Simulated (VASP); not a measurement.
# NaH (Fm-3m) in VASP: a series of runs, part 2 of 3

VASP 6.6.1.

### 3 Single point, r2SCAN

Contents of POSCAR:

```
NaH
1.0
    0.0000000000      2.3975122917      2.3975122917
    2.3975122917      0.0000000000      2.3975122917
    2.3975122917      2.3975122917      0.0000000000
Na H
1 1
Direct
    0.0000000000      0.0000000000      0.0000000000
    0.5000000000      0.5000000000      0.5000000000
```

Contents of INCAR.step1:

```
SYSTEM = NaH
  PREC = Accurate
  ENCUT = 550
  ISMEAR = 1
  SIGMA = 0.5
  LREAL = .FALSE.
  LASPH = .TRUE.
  NELM = 120
  NBANDS = 11
  GGA = PE
  ALGO = Normal
  EDIFF = 1E-5
  LWAVE = .TRUE.
  LCHARG = .FALSE.
  GGA_COMPAT = .FALSE.
```

Contents of INCAR.step2:

```
SYSTEM = NaH
  PREC = Accurate
  ENCUT = 550
  EDIFF = 1E-6
  ISMEAR = 1
  SIGMA = 0.5
  LREAL = .FALSE.
  LASPH = .TRUE.
  NELM = 120
  ALGO = Normal
  ISIF = 2
  LWAVE = .FALSE.
  LCHARG = .FALSE.
  METAGGA = R2SCAN
  LMIXTAU = .TRUE.
  NBANDS = 11
  ISTART = 1
  GGA_COMPAT = .FALSE.
```

Contents of KPOINTS:

```
regular mesh
0
G
  6 6 6
  0 0 0
```

Potentials or basis: VASP PAW PBE potentials, release 64 (Na_pv, H).

Launch:

```bash
$ cat potpaw_PBE.64/Na_pv/POTCAR potpaw_PBE.64/H/POTCAR > POTCAR
$ cp INCAR.step1 INCAR
$ mpirun -np 1 vasp_std > vasp.out
$ cp INCAR.step2 INCAR
$ mpirun -np 1 vasp_std > vasp.out
```

OUTCAR:

```text
SYSTEM = NaH
   PREC = Accurate
   ENCUT = 550
   EDIFF = 1E-6
   ISMEAR = 1
   LREAL = .FALSE.
   LASPH = .TRUE.
   NELM = 120
   ISIF = 2
   METAGGA = R2SCAN
   ISTART = 1

 ion  position               nearest neighbor table
   1  0.000  0.000  0.000-
   2  0.500  0.500  0.500-

  LATTYP: Found a face centered cubic cell.
 ALAT       =     4.7950245834

  Lattice vectors:

 A1 = (   0.0000000000,   2.3975122917,   2.3975122917)
 A2 = (   2.3975122917,   0.0000000000,   2.3975122917)
 A3 = (   2.3975122917,   2.3975122917,   0.0000000000)

Analysis of symmetry for initial positions (statically):
=====================================================================
 Subroutine PRICEL returns:
 Original cell was already a primitive cell.

 Routine SETGRP: Setting up the symmetry group for a
 face centered cubic supercell.

 Subroutine GETGRP returns: Found 48 space group operations
 (whereof 48 operations were pure point group operations)
 out of a pool of 48 trial point group operations.

The static configuration has the point symmetry O_h .

Analysis of symmetry for dynamics (positions and initial velocities):
=====================================================================
 Subroutine PRICEL returns:
 Original cell was already a primitive cell.

 Routine SETGRP: Setting up the symmetry group for a
 face centered cubic supercell.

 Subroutine GETGRP returns: Found 48 space group operations
 (whereof 48 operations were pure point group operations)
 out of a pool of 48 trial point group operations.

The dynamic configuration has the point symmetry O_h .

 Subroutine INISYM returns: Found 48 space group operations
 (whereof 48 operations are pure point group operations),
 and found     1 'primitive' translations

----------------------------------------------------------------------------------------

                                     Primitive cell

  volume of cell :      27.5621

  direct lattice vectors                    reciprocal lattice vectors
     0.000000000  2.397512292  2.397512292    -0.208549504  0.208549504  0.208549504
     2.397512292  0.000000000  2.397512292     0.208549504 -0.208549504  0.208549504
     2.397512292  2.397512292  0.000000000     0.208549504  0.208549504 -0.208549504

  length of vectors
     3.390594399  3.390594399  3.390594399     0.361218337  0.361218337  0.361218337

  position of ions in fractional coordinates (direct lattice)
     0.000000000  0.000000000  0.000000000
     0.500000000  0.500000000  0.500000000

  ion indices of the primitive-cell ions
   primitive index   ion index
                 1           1
                 2           2

----------------------------------------------------------------------------------------

 KPOINTS: regular mesh

Automatic generation of k-mesh.
 Grid dimensions read from file:
 generate k-points for:    6    6    6

 Generating k-lattice:

  Cartesian coordinates                     Fractional coordinates (reciprocal lattice)
    -0.034758251  0.034758251  0.034758251     0.166666667  0.000000000  0.000000000
     0.034758251 -0.034758251  0.034758251     0.000000000  0.166666667  0.000000000
     0.034758251  0.034758251 -0.034758251     0.000000000  0.000000000  0.166666667

  Length of vectors
     0.060203056  0.060203056  0.060203056

  Shift w.r.t. Gamma in fractional coordinates (k-lattice)
     0.000000000  0.000000000  0.000000000

 Subroutine IBZKPT returns following result:
 ===========================================

 Found     16 irreducible k-points:

 Following reciprocal coordinates:
            Coordinates               Weight
  0.000000  0.000000  0.000000      1.000000
  0.166667  0.000000  0.000000      8.000000
  0.333333  0.000000  0.000000      8.000000
  0.500000  0.000000  0.000000      4.000000
  0.166667  0.166667  0.000000      6.000000
  0.333333  0.166667  0.000000     24.000000
[... 8 lines left out ...]
 -0.333333  0.333333  0.166667     24.000000
 -0.333333  0.500000  0.166667     12.000000
   k-points           NKPTS =     16   k-points in BZ     NKDIM =     16   number of bands    NBANDS=     11
   number of dos      NEDOS =    301   number of ions     NIONS =      2
   total plane-waves  NPLWV =  21952
   dimension x,y,z NGX =    28 NGY =   28 NGZ =   28
   dimension x,y,z NGXF=    56 NGYF=   56 NGZF=   56
   ions per type =               1   1
   NGX,Y,Z   is equivalent  to a cutoff of  13.73, 13.73, 13.73 a.u.
   NGXF,Y,Z  is equivalent  to a cutoff of  27.46, 27.46, 27.46 a.u.
 SYSTEM =  NaH
   PREC   = accura    normal or accurate (medium, high low for compatibility)
   ISTART =      1    job   : 0-new  1-cont  2-samecut
   ICHARG =      0    charge: 1-file 2-atom 10-const
   ISPIN  =      1    spin polarized calculation?
   LNONCOLLINEAR =      F non collinear calculations
   LSORBIT =      F    spin-orbit coupling
   LASPH  =      T    aspherical Exc in radial PAW
   ENCUT  =  550.0 eV  40.42 Ry    6.36 a.u.   6.48  6.48  6.48*2*pi/ulx,y,z
   NELM   =    120;   NELMIN=  2; NELMDL=  0     # of ELM steps
   EDIFF  = 0.1E-05   stopping-criterion for ELM
   LREAL  =      F    real-space projection
   EDIFFG = 0.1E-04   stopping-criterion for IOM
   NSW    =      0    number of steps for IOM
   IBRION =     -1    ionic relax: 0-MD 1-quasi-New 2-CG
   NFREE  =      0    steps in history (QN), initial steepest desc. (CG)
   ISIF   =      2    stress and relaxation
   ISYM   =      2    0-nonsym 1-usesym 2-fastsym
   POTIM  = 0.5000    time-step for ionic-motion
   TEBEG  =    0.0;   TEEND  =   0.0 temperature during run
   PSTRESS=    0.0 pullay stress
   NELECT =       8.0000    total number of electrons
   NUPDOWN=      -1.0000    fix difference up-down
   EMIN   =  10.00;   EMAX   =-10.00  energy-range for DOS
   EFERMI =   0.00;   METHOD = LEGACY
   ISMEAR =     1;   SIGMA  =   0.50  broadening in eV -4-tet -1-fermi 0-gaus
   EFERMI_NEDOS =   21; number of points for ismear=-14 and -15
   IALGO  =     38    algorithm
   IMIX   =      4    mixing-type and parameters
     AMIX     =   0.40;   BMIX     =  1.00
     AMIX_MAG =   1.60;   BMIX_MAG =  1.00
  volume/ion in A,a.u.               =      13.78        93.00
  Fermi-wavevector in a.u.,A,eV,Ry     =   1.083929  2.048328 15.985500  1.174901
  Thomas-Fermi vector in A             =   2.220006
   LORBIT       =      0    0 simple, 1 ext, 2 COOP (PROOUT), +10 PAW based schemes
   METAGGA = R2SCAN    functional components
   LHFCALC =     F    Hartree Fock is set to
   AEXX    =    0.0000 exact exchange contribution
   IVDW    =     0    specifies the selected vdW correction
   LEPSILON=     F    determine dielectric tensor
   LRPA    =     F    only Hartree local field effects (RPA)
 non-spin polarized calculation
 Methfessel and Paxton  Order N= 1 SIGMA  =   0.50
  energy-cutoff  :      550.00
  volume of cell :       27.56
 maximum number of plane-waves:       869
 NGX is ok and might be reduce to    28

 number of electron       7.9999992 magnetization

 Free energy of the ion-electron system (eV)
  ---------------------------------------------------
  ext. energy  EPLUGINS =         0.00000000
  ---------------------------------------------------
  free energy    TOTEN  =        -7.59499849 eV

  energy without entropy =       -7.60958922  energy(sigma->0) =       -7.59986207

 E-fermi :  -1.1842     XC(G=0):  -8.2248

 val. band max:       -1.4299376233   @ k =  -0.3333   0.5000   0.1667
 cond. band min:       3.0286737670   @ k =   0.5000   0.0000   0.0000
 fundamental gap:      4.4586113902
 Fermi energy:        -1.1841707352

 k-point     1 :       0.0000    0.0000    0.0000
  band No.  band energies     occupation
      1     -24.2367      2.00000
      2     -24.2367      2.00000
      3     -24.2367      2.00000
      4      -4.9998      2.00000
      5      10.2700      0.00000
      6      15.1473      0.00000
      7      15.1473      0.00000
      8      15.1473      0.00000
      9      16.1289      0.00000
     10      16.1289      0.00000
     11      16.1289      0.00000
[... 197 lines left out ...]
 k-point    16 :      -0.3333    0.5000    0.1667
  band No.  band energies     occupation
      1     -24.3080      2.00000
      2     -24.2820      2.00000
      3     -24.2707      2.00000
      4      -1.4299      1.73082
      5       4.4949     -0.00000
      6       6.4354     -0.00000
      7       8.3314     -0.00000
      8      14.5804      0.00000
      9      15.1521      0.00000
     10      20.7802      0.00000
     11      20.8039      0.00000

------------------------ aborting loop because EDIFF is reached ----------------------------------------

  FORCE on cell =-STRESS in cart. coord.  units (eV):
  Direction    XX          YY          ZZ          XY          YZ          ZX
  --------------------------------------------------------------------------------------
  -------------------------------------------------------------------------------------
  Total       -0.0535350     -0.0535350     -0.0535350      0.0000000     -0.0000000      0.0000000
  in kB       -3.1119759     -3.1119759     -3.1119759      0.0000000     -0.0000000      0.0000000
  external PRESSURE =      -3.1119759 kB  Pullay stress =       0.0000000 kB

 VOLUME and BASIS-vectors are now :
 -----------------------------------------------------------------------------
  energy-cutoff  :      550.00
  volume of cell :       27.56
      direct lattice vectors                 reciprocal lattice vectors
     0.000000000  2.397512292  2.397512292    -0.208549504  0.208549504  0.208549504
     2.397512292  0.000000000  2.397512292     0.208549504 -0.208549504  0.208549504
     2.397512292  2.397512292  0.000000000     0.208549504  0.208549504 -0.208549504

 POSITION                                       TOTAL-FORCE (eV/Angst)
 -----------------------------------------------------------------------------------
      0.00000      0.00000      0.00000         0.000000      0.000000      0.000000
      2.39751      2.39751      2.39751        -0.000000      0.000000     -0.000000
 -----------------------------------------------------------------------------------
    total drift:                               -0.000000     -0.000000     -0.000000

  FREE ENERGIE OF THE ION-ELECTRON SYSTEM (eV)
  ---------------------------------------------------
  free  energy   TOTEN  =        -7.5949984919 eV

  energy  without entropy=       -7.6095892168  energy(sigma->0) =       -7.59986207
```

Run time: 49 s. Hardware: 1 thread of Intel Xeon 8259CL, shared host; peak memory 0.15 GiB.

Results:

```yaml
Free_energy: -7.5950 eV
Pressure: -0.3 GPa
Band_gap_on_the_k_mesh: 4.46 eV (least direct gap 5.26 eV)
```

Caveat: the structure was generated, so it needn't be the stable form of NaH; the PAW data sets were made with another functional, which shifts forces and pressure a little.

### 4 Single point, PBE-based screened hybrid with 40 % exact exchange

POSCAR is that of step 3.

Contents of INCAR.step1:

```
SYSTEM = NaH
ALGO     = Normal         ! electronic algorithm
EDIFF    = 1E-5           ! SCF threshold, eV
ENCUT    = 400            ! plane-wave cutoff, eV
GGA      = PE             ! functional
GGA_COMPAT= .FALSE.      
ISIF     = 2              ! what is computed and relaxed
ISMEAR   = 0              ! smearing method
LASPH    = .TRUE.         ! aspherical terms in the spheres
LCHARG   = .FALSE.        ! write CHGCAR
LREAL    = .FALSE.        ! projectors in reciprocal space
LWAVE    = .TRUE.         ! write WAVECAR
NBANDS   = 11             ! bands
NELM     = 120            ! most SCF steps
PREC     = Accurate       ! precision mode
SIGMA    = 0.01           ! smearing width, eV
```

Contents of INCAR.step2:

```
SYSTEM = NaH
AEXX     = 0.4            ! exact-exchange fraction
ALGO     = Normal         ! electronic algorithm
EDIFF    = 1E-6           ! SCF threshold, eV
ENCUT    = 400            ! plane-wave cutoff, eV
GGA      = PE             ! functional
GGA_COMPAT= .FALSE.      
HFSCREEN = 0.2078         ! screening, 1/A
ISIF     = 2              ! what is computed and relaxed
ISMEAR   = 0              ! smearing method
ISTART   = 1            
LASPH    = .TRUE.         ! aspherical terms in the spheres
LCHARG   = .FALSE.        ! write CHGCAR
LHFCALC  = .TRUE.         ! exact exchange
LREAL    = .FALSE.        ! projectors in reciprocal space
LWAVE    = .FALSE.        ! write WAVECAR
NBANDS   = 11             ! bands
NELM     = 120            ! most SCF steps
PREC     = Accurate       ! precision mode
PRECFOCK = Normal       
SIGMA    = 0.01           ! smearing width, eV
```

Contents of KPOINTS:

```
k-points
0
G
  4 4 4
  0 0 0
```

Launch:

```bash
$ cat potpaw_PBE.64/Na_pv/POTCAR potpaw_PBE.64/H/POTCAR > POTCAR
$ cp INCAR.step1 INCAR
$ mpirun -np 1 vasp_std > vasp.out
$ cp INCAR.step2 INCAR
$ mpirun -np 1 vasp_std > vasp.out
```

Run time: 1.9 min. Hardware: 1 thread of Intel Xeon 8259CL, shared host; peak memory 0.23 GiB.

It converged, with:

```
Free energy            : -6.1820 eV
Pressure               : -0.6 GPa
Band gap on the k mesh : 5.49 eV (least direct gap 6.51 eV)
```

Levels at points of the mesh, in eV from the valence-band top:
```csv
k point,band 1,band 2,band 3,band 4,band 5,band 6,band 7,band 8,band 9
"(0.00, 0.00, 0.00)",-25.72,-25.72,-25.72,-4.21,13.12,18.02,18.02,18.02,19.18
"(0.50, 0.00, 0.00)",-25.82,-25.73,-25.73,-1.02,5.49,13.16,15.80,15.80,18.98
"(0.50, 0.50, 0.00)",-25.80,-25.75,-25.75,-0.19,6.35,12.09,12.93,12.93,14.41
```

Caveat: the k points lie up to 0.57 Å⁻¹ apart; the structure was generated, so it needn't be the stable form of NaH; the PAW data sets were made with another functional, which shifts forces and pressure a little. A k mesh can miss the band edges.

(Part 2 of 3 ends here.)
